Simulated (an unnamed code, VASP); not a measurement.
## Si3Sb2 in VASP and in the unnamed code

File INCAR:

```
SYSTEM = Si3Sb2
ALGO     = Normal         ! electronic algorithm
EDIFF    = 1E-7           ! SCF threshold, eV
EDIFFG   = -0.01          ! ionic threshold
ENCUT    = 600            ! plane-wave cutoff, eV
GGA      = PE             ! functional
IBRION   = 2              ! ionic algorithm
ISIF     = 3              ! what is computed and relaxed
ISMEAR   = 0              ! smearing method
LASPH    = .True.         ! aspherical terms in the spheres
LCHARG   = .False.        ! write CHGCAR
LREAL    = .False.        ! projectors in reciprocal space
LWAVE    = .False.        ! write WAVECAR
NELM     = 80             ! most SCF steps
NSW      = 100            ! ionic steps
PREC     = Accurate       ! precision mode
SIGMA    = 0.1            ! smearing width, eV
```

File KPOINTS:

```
k-points
0
Gamma
  12 12 4
  0 0 0
```

The input POSCAR:

```
Si3Sb2
1.0
    3.9499795594      0.0000000000      0.0000000000
   -1.9749897797      3.4207826428      0.0000000000
    0.0000000000      0.0000000000      9.0881619799
Si Sb
3 2
Direct
    0.0000000000      0.0000000000      0.0000000000
    0.3333333333      0.6666666667      0.4595015944
    0.6666666667      0.3333333333      0.5404984056
    0.3333333333      0.6666666667      0.1680165048
    0.6666666667      0.3333333333      0.8319834952
```

Input for the unnamed code:

```yaml
crystal:
  lattice:
    - [3.9499795594, 0.0, 0.0]
    - [-1.9749897797, 3.4207826428, 0.0]
    - [0.0, 0.0, 9.0881619799]
  atoms:
    - { symbol: Si, position: [0.0, 0.0, 0.0] }
    - { symbol: Si, position: [0.3333333333, 0.6666666667, 0.4595015944] }
    - { symbol: Si, position: [0.6666666667, 0.3333333333, 0.5404984056] }
    - { symbol: Sb, position: [0.3333333333, 0.6666666667, 0.1680165048] }
    - { symbol: Sb, position: [0.6666666667, 0.3333333333, 0.8319834952] }
basis:
  ecutwfc: 420
kpoints:
  mp_grid: { grid: [12, 12, 4] }
hamiltonian:
  xc: pbe
scf:
  occupations: { method: gaussian, width: 0.1 }
output:
  forces: true
  stress: true
  eigenvalues: true
relax:
  adjacent_minimum: "off"
  f_tol: 0.01
  max_steps: 80
  cell: { stress_tol: 0.05 }
```

Alike in both runs: task relaxation of cell and atoms; functional PBE; k mesh 12 × 12 × 4; occupations gaussian, width 0.1 eV; no spin polarisation.

```csv
,VASP,unnamed code
version,VASP 6.6.1,unnamed code
potentials or method,"VASP PAW PBE potentials, release 64 (Si, Sb)","scalar-relativistic, plane waves, PAW"
plane-wave cutoff (eV),600,420
valence electrons in the cell,22,42
```

The unnamed code gave:

```
gap on the k mesh at the Fermi level, each at its own relaxed structure (eV)  : none
relaxed volume (Å³/atom)                                                      : 24.65
relaxed length of the cell vector where the two differ most in proportion (Å) : 8.973
```

Which values does VASP return?

gap on the k mesh at the Fermi level, each at its own relaxed structure (eV): none; relaxed volume (Å³/atom): 24.68; relaxed length of the cell vector where the two differ most in proportion (Å): 8.984.

A gap of «none» marks a metal or a gap that the smearing closes. VASP's potentials hold 22 valence electrons a cell and the unnamed code's 42, so a difference there can come from the potentials and not from the codes.

Neither program's run includes spin-orbit coupling.

Cost of the runs:

|  | VASP | unnamed code |
| --- | --- | --- |
| wall time | not given | 90 s |
| run on | 1 core | 1 thread |
| processor | Intel Xeon 8259CL | Arm Neoverse V1 |
| launch command | `mpirun -np 1 vasp_std > vasp.out` | `dft run input.yaml --threads 1 --pin off --max-ram 2560MiB --backend cpu --events-out ev --progress --plain --runs-dir out` |

Each time is that of a single run on a host shared with other jobs, which can slow it. The unnamed code's time covers its whole relaxation, of 7 steps. The unnamed code was a development build.
